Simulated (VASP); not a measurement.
Set up this calculation in VASP 6.6.1, as the native input.

| Property | Result |
| --- | --- |
| Task | single point |
| Functional | PBE |
| Potentials or basis | VASP PAW PBE potentials, release 64 (O, V_sv, Sr_sv, Ni) |
| Cutoff | 520 eV |
| k mesh | 5 × 5 × 5 |
| Occupations | fermi-dirac, width 0.1 eV |
| Spin | no spin polarisation |
| Dipole correction | no |
| Further INCAR settings | ALGO = Normal; EDIFF = 1e-06; NBANDS = 50 |

The structure of Sr2VNiO6 lies in POSCAR:

```
Sr2VNiO6
1.0
    0.0000000000      5.5436650000      0.0000000000
    5.5436650000      0.0000000000      0.0000000000
    2.7718320000      2.7718320000     -3.9469840000
O V Sr Ni
6 1 2 1
Direct
    0.2270000000      0.2890000000      0.0000000000
    0.2890000000      0.7730000000      0.0000000000
    0.7730000000      0.7110000000      0.0000000000
    0.7110000000      0.2270000000      0.0000000000
    0.2550000000      0.2550000000      0.4900000000
    0.7450000000      0.7450000000      0.5100000000
    0.5000000000      0.5000000000      0.0000000000
    0.7500000000      0.2500000000      0.5000000000
    0.2500000000      0.7500000000      0.5000000000
    0.0000000000      0.0000000000      0.0000000000
```

One way to write it, as run:

INCAR

```
  PREC = Accurate
  ENCUT = 520
  EDIFF = 1E-6
  ISMEAR = -1
  SIGMA = 0.1
  LREAL = F
  LASPH = T
  NELM = 80
  ALGO = Normal
  ISIF = 2
  LWAVE = F
  LCHARG = F
  GGA = PE
  NBANDS = 50
```

KPOINTS

```
regular mesh
0
Gamma
  5 5 5
```

Potentials or basis: VASP PAW PBE potentials, release 64 (O, V_sv, Sr_sv, Ni).

Command:

```console
$ cat potpaw_PBE.64/O/POTCAR potpaw_PBE.64/V_sv/POTCAR potpaw_PBE.64/Sr_sv/POTCAR potpaw_PBE.64/Ni/POTCAR > POTCAR
$ mpirun -np 1 vasp_std > vasp.out
```

Results of the run:

The pressure is -7.6 GPa, the largest force is 0.199 eV/Å and the band gap on the k mesh is zero (an odd number of electrons rules out a gap without spin polarisation).

Caveat: the cell stands under tension; an odd number of electrons without spin polarisation forces a metal; a magnetic or distorted state may lie lower; the run has no spin polarisation; semilocal functionals often make such compounds metallic where correlation or magnetic order opens a gap, which also shifts bond lengths.

It took 4.7 min on 1 thread of AMD EPYC 7R13, on a shared host, peak memory 0.3 GiB.
